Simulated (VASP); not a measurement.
Set up this calculation in VASP 6.6.1, as the native input.

```yaml
Task: relaxation of cell and atoms
Functional: PBE
Potentials_or_basis: VASP PAW PBE potentials, release 64 (Mg, Cd, S)
Cutoff: 600 eV
k_mesh: 4 × 4 × 2
Occupations: gaussian, width 0.1 eV
Spin: no spin polarisation
Dipole_correction: no
Further_INCAR_settings: ALGO = Normal; EDIFF = 1e-07; IBRION = 2; EDIFFG = -0.04; NSW = 90; ISIF = 3
```

The structure of MgCd3S4 lies in POSCAR:

```
MgCd3S4
1.0
    4.0176605200      0.0000000000      0.0000000000
    0.0000000000      4.0176605200      0.0000000000
    0.0000000000      0.0000000000     11.3636600100
Mg Cd S
1 3 4
Direct
    0.0000000000      0.0000000000      0.0000000000
    0.5000000000      0.5000000000      0.2500000000
    0.0000000000      0.0000000000      0.5000000000
    0.5000000000      0.5000000000      0.7500000000
    0.0000000000      0.0000000000      0.2500000000
    0.5000000000      0.5000000000      0.5000000000
    0.0000000000      0.0000000000      0.7500000000
    0.5000000000      0.5000000000      0.0000000000
```

The input as run:

INCAR

```
SYSTEM = MgCd3S4
ALGO     = Normal         ! electronic algorithm
EDIFF    = 1E-7           ! SCF threshold, eV
EDIFFG   = -0.04          ! ionic threshold
ENCUT    = 600            ! plane-wave cutoff, eV
GGA      = PE             ! functional
IBRION   = 2              ! ionic algorithm
ISIF     = 3              ! what is computed and relaxed
ISMEAR   = 0              ! smearing method
LASPH    = .TRUE.         ! aspherical terms in the spheres
LCHARG   = .FALSE.        ! write CHGCAR
LREAL    = .FALSE.        ! projectors in reciprocal space
LWAVE    = .FALSE.        ! write WAVECAR
NELM     = 100            ! most SCF steps
NSW      = 90             ! ionic steps
PREC     = Accurate       ! precision mode
SIGMA    = 0.1            ! smearing width, eV
```

KPOINTS

```
k-points
0
G
  4 4 2
  0 0 0
```

Potentials or basis: VASP PAW PBE potentials, release 64 (Mg, Cd, S).

The run is started by

```console
$ cat potpaw_PBE.64/Mg/POTCAR potpaw_PBE.64/Cd/POTCAR potpaw_PBE.64/S/POTCAR > POTCAR
$ mpirun -np 1 vasp_std > vasp.out
```

It gave:

```yaml
Relaxed_volume: 20.17 Å³/atom
Relaxed_cell: a = 3.860 Å, b = 3.860 Å, c = 10.831 Å, α = 90.00°, β = 90.00°, γ = 90.00°
Space_group_after_relaxing_to_0.1_Å: P4/mmm (No. 123)
Energy_gained_by_relaxing: 67.6 meV/atom
Ionic_steps: 9
Pressure_after_relaxing: 0.2 GPa
Largest_force_after_relaxing: 0.027 eV/Å
Band_gap_on_the_k_mesh: 0.22 eV (least direct gap 1.08 eV)
```

Caveat: semilocal functionals underestimate gaps, and a narrow one can read as zero.

Wall time 5.3 min on 1 thread of Intel(R) Xeon(R) 6975P-C (Granite Rapids), with other jobs on the host, peak memory 0.37 GiB.
